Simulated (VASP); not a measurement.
# CdHg2O3 (C2) in VASP: single point with PBE

Aim: the single point of CdHg2O3 with PBE.

All numbers are computed with VASP 6.6.1; they aren't measurements. Logs are shortened: lines on timing, memory, paths and dates and some standing lists are left out, and cuts for length are marked.

## 1. The cell of the first run

It takes space group C2 (No. 5, monoclinic). Conventional cell: a = 6.176 Å, b = 3.587 Å, c = 9.336 Å, α = 90.00°, β = 102.02°, γ = 90.00°. Cd (site symmetry 2) has 6 O at 2.32 to 2.45 Å within 3.1 Å. Within 2.7 Å of Hg (site symmetry 1) lie 2 O at 2.02 to 2.03 Å. O (site symmetry 1) has 1 Hg at 2.02 Å and 3 Cd at 2.32 to 2.45 Å within 2.7 Å. O (site symmetry 2) has 2 Hg at 2.03 Å within 2.7 Å.

## 2. Single point, PBE

Contents of INCAR:

```
SYSTEM = CdHg2O3
ALGO = Normal
EDIFF = 1E-6
ENCUT = 700
GGA = PE
GGA_COMPAT = .FALSE.
ISIF = 2
ISMEAR = 0
LASPH = .TRUE.
LCHARG = .FALSE.
LREAL = .FALSE.
LWAVE = .FALSE.
NBANDS = 48
NELM = 120
PREC = Accurate
SIGMA = 0.02
```

Contents of KPOINTS:

```
k-points
0
G
  10 10 4
  0 0 0
```

Contents of POSCAR:

```
CdHg2O3
1.0
    3.0880853000     -1.7936489000      0.0000000000
    3.0880853000      1.7936489000      0.0000000000
   -1.9444395000      0.0000000000      9.1309640000
Cd Hg O
1 2 3
Direct
    0.1812460000      0.8187540000      0.0000000000
    0.7827980000      0.9234460000      0.3228190000
    0.0765540000      0.2172020000      0.6771810000
    0.4489320000      0.1169310000      0.8713000000
    0.8830690000      0.5510680000      0.1287000000
    0.6274010000      0.3725990000      0.5000000000
```

Potentials or basis: VASP PAW PBE potentials, release 64 (Cd_sv_GW, Hg_sv_GW, O).

Command:

```console
> cat potpaw_PBE.64/Cd_sv_GW/POTCAR potpaw_PBE.64/Hg_sv_GW/POTCAR potpaw_PBE.64/O/POTCAR > POTCAR
> mpirun -np 1 vasp_std > vasp.out
```

OUTCAR:

```text
SYSTEM = CdHg2O3
   EDIFF = 1E-6
   ENCUT = 700
   GGA = PE
   ISIF = 2
   ISMEAR = 0
   LASPH = .TRUE.
   LREAL = .FALSE.
   NELM = 120
   PREC = Accurate

 ion  position               nearest neighbor table
   1  0.181  0.819  0.000-
   2  0.783  0.923  0.323-   5 2.02   6 2.03
   3  0.077  0.217  0.677-   4 2.02   6 2.03
   4  0.449  0.117  0.871-   3 2.02
   5  0.883  0.551  0.129-   2 2.02
   6  0.627  0.373  0.500-   2 2.03   3 2.03

  LATTYP: Found a base centered monoclinic cell.
 ALAT       =     6.1761706000
 B/A-ratio  =     0.5808288068
 C/A-ratio  =     1.5115681705
 COS(beta)  =    -0.2082799251

  Lattice vectors:

 A1 = (   3.0880853000,  -1.7936489000,   0.0000000000)
 A2 = (   3.0880853000,   1.7936489000,   0.0000000000)
 A3 = (  -1.9444395000,   0.0000000000,   9.1309640000)

Analysis of symmetry for initial positions (statically):
=====================================================================
 Subroutine PRICEL returns:
 Original cell was already a primitive cell.

 Routine SETGRP: Setting up the symmetry group for a
 base centered monoclinic supercell.

 Subroutine GETGRP returns: Found  2 space group operations
 (whereof  2 operations were pure point group operations)
 out of a pool of  4 trial point group operations.

The static configuration has the point symmetry C_2 .

Analysis of symmetry for dynamics (positions and initial velocities):
=====================================================================
 Subroutine PRICEL returns:
 Original cell was already a primitive cell.

 Routine SETGRP: Setting up the symmetry group for a
 base centered monoclinic supercell.

 Subroutine GETGRP returns: Found  2 space group operations
 (whereof  2 operations were pure point group operations)
 out of a pool of  4 trial point group operations.

The dynamic configuration has the point symmetry C_2 .

 Subroutine INISYM returns: Found  2 space group operations
 (whereof  2 operations are pure point group operations),
 and found     1 'primitive' translations

----------------------------------------------------------------------------------------

                                     Primitive cell

  volume of cell :     101.1517

  direct lattice vectors                    reciprocal lattice vectors
     3.088085300 -1.793648900  0.000000000     0.161912626 -0.278761356  0.034479306
     3.088085300  1.793648900  0.000000000     0.161912626  0.278761356  0.034479306
    -1.944439500  0.000000000  9.130964000     0.000000000  0.000000000  0.109517462

  length of vectors
     3.571196886  3.571196886  9.335702895     0.324210448  0.324210448  0.109517462

  position of ions in fractional coordinates (direct lattice)
     0.181246000  0.818754000  0.000000000
     0.782798000  0.923446000  0.322819000
     0.076554000  0.217202000  0.677181000
     0.448932000  0.116931000  0.871300000
     0.883069000  0.551068000  0.128700000
     0.627401000  0.372599000  0.500000000

  ion indices of the primitive-cell ions
   primitive index   ion index
                 1           1
                 2           2
                 3           3
                 4           4
                 5           5
                 6           6

----------------------------------------------------------------------------------------

 KPOINTS: k-points

Automatic generation of k-mesh.
 Grid dimensions read from file:
 generate k-points for:   10   10    4

 Generating k-lattice:

  Cartesian coordinates                     Fractional coordinates (reciprocal lattice)
     0.016191263 -0.027876136  0.003447931     0.100000000 -0.000000000  0.000000000
     0.016191263  0.027876136  0.003447931    -0.000000000  0.100000000  0.000000000
     0.000000000  0.000000000  0.027379365     0.000000000  0.000000000  0.250000000

  Length of vectors
     0.032421045  0.032421045  0.027379365

  Shift w.r.t. Gamma in fractional coordinates (k-lattice)
     0.000000000  0.000000000  0.000000000

 Subroutine IBZKPT returns following result:
 ===========================================

 Found    117 irreducible k-points:

 Following reciprocal coordinates:
            Coordinates               Weight
  0.000000  0.000000  0.000000      1.000000
  0.100000 -0.000000  0.000000      4.000000
  0.200000 -0.000000  0.000000      4.000000
  0.300000  0.000000  0.000000      4.000000
  0.400000 -0.000000  0.000000      4.000000
  0.500000 -0.000000  0.000000      2.000000
[... 16 lines left out ...]
  0.300000  0.300000  0.000000      2.000000
  0.400000  0.300000  0.000000      4.000000
 [... further k-points ...]
   k-points           NKPTS =    117   k-points in BZ     NKDIM =    117   number of bands    NBANDS=     48
   number of dos      NEDOS =    301   number of ions     NIONS =      6
   total plane-waves  NPLWV =  86016
   dimension x,y,z NGX =    32 NGY =   32 NGZ =   84
   dimension x,y,z NGXF=    64 NGYF=   64 NGZF=  168
   ions per type =               1   2   3
   NGX,Y,Z   is equivalent  to a cutoff of  14.90, 14.90, 14.96 a.u.
   NGXF,Y,Z  is equivalent  to a cutoff of  29.79, 29.79, 29.92 a.u.
 SYSTEM =  CdHg2O3
   PREC   = accura    normal or accurate (medium, high low for compatibility)
   ISTART =      0    job   : 0-new  1-cont  2-samecut
   ICHARG =      2    charge: 1-file 2-atom 10-const
   ISPIN  =      1    spin polarized calculation?
   LNONCOLLINEAR =      F non collinear calculations
   LSORBIT =      F    spin-orbit coupling
   LASPH  =      T    aspherical Exc in radial PAW
   ENCUT  =  700.0 eV  51.45 Ry    7.17 a.u.   7.70  7.70 20.14*2*pi/ulx,y,z
   NELM   =    120;   NELMIN=  2; NELMDL= -5     # of ELM steps
   EDIFF  = 0.1E-05   stopping-criterion for ELM
   LREAL  =      F    real-space projection
   EDIFFG = 0.1E-04   stopping-criterion for IOM
   NSW    =      0    number of steps for IOM
   IBRION =     -1    ionic relax: 0-MD 1-quasi-New 2-CG
   NFREE  =      0    steps in history (QN), initial steepest desc. (CG)
   ISIF   =      2    stress and relaxation
   ISYM   =      2    0-nonsym 1-usesym 2-fastsym
   POTIM  = 0.5000    time-step for ionic-motion
   TEBEG  =    0.0;   TEEND  =   0.0 temperature during run
   PSTRESS=    0.0 pullay stress
   NELECT =      78.0000    total number of electrons
   NUPDOWN=      -1.0000    fix difference up-down
   EMIN   =  10.00;   EMAX   =-10.00  energy-range for DOS
   EFERMI =   0.00;   METHOD = LEGACY
   ISMEAR =     0;   SIGMA  =   0.02  broadening in eV -4-tet -1-fermi 0-gaus
   EFERMI_NEDOS =   21; number of points for ismear=-14 and -15
   IALGO  =     38    algorithm
   IMIX   =      4    mixing-type and parameters
     AMIX     =   0.40;   BMIX     =  1.00
     AMIX_MAG =   1.60;   BMIX_MAG =  1.00
  volume/ion in A,a.u.               =      16.86       113.77
  Fermi-wavevector in a.u.,A,eV,Ry     =   1.501235  2.836922 30.663525  2.253705
  Thomas-Fermi vector in A             =   2.612632
   LORBIT       =      0    0 simple, 1 ext, 2 COOP (PROOUT), +10 PAW based schemes
   GGA     = PE    functional components
   LHFCALC =     F    Hartree Fock is set to
   AEXX    =    0.0000 exact exchange contribution
   IVDW    =     0    specifies the selected vdW correction
   LEPSILON=     F    determine dielectric tensor
   LRPA    =     F    only Hartree local field effects (RPA)
 non-spin polarized calculation
 Gauss-broadening in eV      SIGMA  =   0.02
  energy-cutoff  :      700.00
  volume of cell :      101.15
 maximum number of plane-waves:      4287
   NGX = 15   NGY = 15   NGZ = 41

 number of electron      78.0000003 magnetization

 Free energy of the ion-electron system (eV)
  ---------------------------------------------------
  ext. energy  EPLUGINS =         0.00000000
  ---------------------------------------------------
  free energy    TOTEN  =       -19.44370234 eV

  energy without entropy =      -19.44370234  energy(sigma->0) =      -19.44370234

 E-fermi :   3.1481     XC(G=0): -10.5724

 val. band max:        2.9919416342   @ k =   0.0000   0.0000   0.5000
 cond. band min:       3.8532788817   @ k =   0.0000   0.0000   0.0000
 fundamental gap:      0.8613372476
 Fermi energy:         3.1481176576

 k-point     1 :       0.0000    0.0000    0.0000
  band No.  band energies     occupation
      1    -110.9215      2.00000
      2    -110.9215      2.00000
      3     -97.1352      2.00000
      4     -59.4064      2.00000
      5     -59.4019      2.00000
      6     -59.2329      2.00000
[... 40 lines left out ...]
     47      15.0005      0.00000
     48      15.3164      0.00000

 k-point     2 :       0.1000   -0.0000    0.0000
  band No.  band energies     occupation
      1    -110.9215      2.00000
      2    -110.9214      2.00000
      3     -97.1352      2.00000
      4     -59.4064      2.00000
      5     -59.4020      2.00000
      6     -59.2333      2.00000
[... 40 lines left out ...]
     47      14.4737      0.00000
     48      14.7794      0.00000

 k-point     3 :       0.2000   -0.0000    0.0000
  band No.  band energies     occupation
      1    -110.9215      2.00000
      2    -110.9214      2.00000
      3     -97.1351      2.00000
      4     -59.4066      2.00000
      5     -59.4022      2.00000
      6     -59.2345      2.00000
[... 40 lines left out ...]
     47      13.6393      0.00000
     48      14.1075      0.00000

 k-point     4 :       0.3000    0.0000    0.0000
  band No.  band energies     occupation
      1    -110.9214      2.00000
      2    -110.9213      2.00000
      3     -97.1351      2.00000
      4     -59.4069      2.00000
      5     -59.4025      2.00000
      6     -59.2360      2.00000
[... 958 lines left out ...]
     47      12.1036      0.00000
     48      12.3950      0.00000

 k-point    23 :       0.3000    0.3000    0.0000
  band No.  band energies     occupation
      1    -110.9214      2.00000
      2    -110.9213      2.00000
      3     -97.1351      2.00000
      4     -59.4066      2.00000
      5     -59.4022      2.00000
      6     -59.2355      2.00000
[... 40 lines left out ...]
     47      12.9356      0.00000
     48      13.5972      0.00000

 k-point    24 :       0.4000    0.3000    0.0000
  band No.  band energies     occupation
      1    -110.9214      2.00000
      2    -110.9213      2.00000
      3     -97.1350      2.00000
      4     -59.4067      2.00000
      5     -59.4023      2.00000
      6     -59.2364      2.00000
[... 40 lines left out ...]
     47      12.8031      0.00000
     48      13.1938      0.00000

 [... further k-points ...]
[... 5 lines left out ...]
  --------------------------------------------------------------------------------------
  -------------------------------------------------------------------------------------
  Total       -0.1425359     -0.1223894      0.0875913      0.0000000      0.0000000      0.0440290
  in kB       -2.2576752     -1.9385676      1.3873884      0.0000000      0.0000000      0.6973902
  external PRESSURE =      -0.9362848 kB  Pullay stress =       0.0000000 kB

 VOLUME and BASIS-vectors are now :
 -----------------------------------------------------------------------------
  energy-cutoff  :      700.00
  volume of cell :      101.15
      direct lattice vectors                 reciprocal lattice vectors
     3.088085300 -1.793648900  0.000000000     0.161912626 -0.278761356  0.034479306
     3.088085300  1.793648900  0.000000000     0.161912626  0.278761356  0.034479306
    -1.944439500  0.000000000  9.130964000     0.000000000  0.000000000  0.109517462

 POSITION                                       TOTAL-FORCE (eV/Angst)
 -----------------------------------------------------------------------------------
      3.08809      1.14347      0.00000         0.000000      0.005683      0.000000
      4.64132      0.25227      2.94765        -0.004534     -0.002133      0.003647
     -0.40959      0.25227      6.18332         0.004534     -0.002133     -0.003647
      0.05324     -0.59549      7.95581         0.013223     -0.021674      0.037037
      4.17849     -0.59549      1.17516        -0.013223     -0.021674     -0.037037
      2.11587     -0.45703      4.56548        -0.000000      0.041931      0.000000
 -----------------------------------------------------------------------------------
    total drift:                               -0.000000      0.000099      0.000000

  FREE ENERGIE OF THE ION-ELECTRON SYSTEM (eV)
  ---------------------------------------------------
  free  energy   TOTEN  =       -19.4437023375 eV

  energy  without entropy=      -19.4437023375  energy(sigma->0) =      -19.44370234
```

Wall time 8.1 min (1 thread of Intel Xeon 6975P-C (Granite Rapids), shared host); peak memory 0.98 GiB.

Results:

```yaml
Free_energy: -19.4437 eV
Pressure: -0.1 GPa
Largest_force: 0.045 eV/Å
Band_gap_on_the_k_mesh: 0.86 eV (least direct gap 1.03 eV)
```

Forces on the atoms (eV/Å):
```
Cd   0.000  0.006  0.000
Hg  -0.005 -0.002  0.004
Hg   0.005 -0.002 -0.004
O    0.013 -0.022  0.037
O   -0.013 -0.022 -0.037
O    0.000  0.042  0.000
```

Caveat: spin-orbit coupling is left out, which moves the levels of the heavy elements. A k mesh can miss the band edges.
